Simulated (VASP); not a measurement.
Set up this calculation in VASP 6.6.1, as the native input.

* Task: single point
* Functional: PBE
* Potentials or basis: VASP PAW PBE potentials, release 64 (In_d, Se)
* Cutoff: 500 eV
* k mesh: 3 × 3 × 3
* Occupations: gaussian, width 0.2 eV
* Spin: no spin polarisation
* Dipole correction: no
* Further INCAR settings: ALGO = Normal; EDIFF = 1e-06; NBANDS = 34

The structure of In3Se2 lies in POSCAR:

```
In3Se2
1.0
    4.5172801610      2.6080529170      2.5524235112
   -4.5172801610      2.6080529170      2.5524235112
    0.0000000000     -5.2161058339      2.5524235112
In Se
3 2
Direct
    0.0000000000      0.5000000000      0.0000000000
    0.0000000000      0.0000000000      0.5000000000
    0.5000000000      0.0000000000      0.0000000000
    0.7237502580      0.7237502580      0.7237502580
    0.2762497420      0.2762497420      0.2762497420
```

The cell was generated, and may not be a known phase.

One way to write it, as run:

INCAR

```
SYSTEM = In3Se2
PREC = Accurate ; ENCUT = 500
EDIFF = 1E-6 ; ISMEAR = 0
SIGMA = 0.2 ; LREAL = .FALSE.
LASPH = .TRUE. ; NELM = 120
ALGO = Normal ; ISIF = 2
LWAVE = .FALSE. ; LCHARG = .TRUE.
GGA = PE ; LELF = .TRUE.
LVHAR = .TRUE. ; NBANDS = 34
GGA_COMPAT = .FALSE.
```

KPOINTS

```
Automatic mesh
0
G
  3 3 3
  0 0 0
```

Potentials or basis: VASP PAW PBE potentials, release 64 (In_d, Se).

Launch:

```sh
$ cat potpaw_PBE.64/In_d/POTCAR potpaw_PBE.64/Se/POTCAR > POTCAR
$ mpirun -np 1 vasp_std > vasp.out
```

It gave:

```
Pressure               : -0.3 GPa
Largest force          : 0.075 eV/Å
Band gap on the k mesh : zero (an odd number of electrons rules out a gap without spin polarisation)
```

Caveat: the k points lie up to 0.38 Å⁻¹ apart, too coarse for converged energies and pressures of a metal; spin-orbit coupling is left out, which moves the levels of the heavy elements.

Run time: 31 s on 1 thread of Intel Xeon 8481C, on a shared host, peak memory 0.26 GiB.
